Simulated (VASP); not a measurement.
Write the native input for VASP 6.6.1 that does the following.

- Task: relaxation of cell and atoms
- Functional: PBE
- Potentials or basis: VASP PAW PBE potentials, release 64 (Pt)
- Cutoff: 500 eV
- k mesh: 4 × 4 × 4
- Occupations: gaussian, width 0.1 eV
- Spin: no spin polarisation
- Dipole correction: no
- Further INCAR settings: ALGO = Normal; EDIFF = 1e-07; IBRION = 2; EDIFFG = -0.04; NSW = 90; ISIF = 3

The structure of Pt lies in POSCAR:

```
Pt
1.0
    0.0000000000      3.3329789300      3.3329789300
    3.3329789300      0.0000000000      3.3329789300
    3.3329789300      3.3329789300      0.0000000000
Pt
3
Direct
    0.2500000000      0.2500000000      0.2500000000
    0.7500000000      0.7500000000      0.7500000000
    0.0000000000      0.0000000000      0.0000000000
```

The cell was generated, and may not be a known phase.

These files were run (other wordings do the same):

INCAR

```
PREC = Accurate
ENCUT = 500
EDIFF = 1E-7
ISMEAR = 0
SIGMA = 0.1
LREAL = F
LASPH = T
NELM = 120
ALGO = Normal
ISIF = 3
LWAVE = F
LCHARG = F
GGA = PE
IBRION = 2
NSW = 90
EDIFFG = -0.04
GGA_COMPAT = F
NELMIN = 4
```

KPOINTS

```
Automatic mesh
0
Gamma
  4 4 4
```

Potentials or basis: VASP PAW PBE potentials, release 64 (Pt).

Launch:

```sh
$ cat potpaw_PBE.64/Pt/POTCAR > POTCAR
$ mpirun -np 1 vasp_std > vasp.out
```

It gave:

- Relaxed volume: 18.64 Å³/atom
- Relaxed cell: a = 4.292 Å, b = 4.292 Å, c = 4.292 Å, α = 60.00°, β = 60.00°, γ = 60.00°
- Space group after relaxing (to 0.1 Å): Fm-3m (No. 225)
- Pressure after relaxing: 0.0 GPa
- Band gap on the k mesh: zero (bands 15 and 16 overlap by 0.81 eV)

Caveat: the k points lie up to 0.45 Å⁻¹ apart in the final cell, too coarse for converged energies and pressures of a metal; the volume moved by over 15 % at a fixed basis, so the end points are rough; spin-orbit coupling is left out, which moves the levels of the heavy elements.

Run time: 46 s on 1 thread of Intel Xeon 8481C (shared host), peak memory 0.21 GiB.
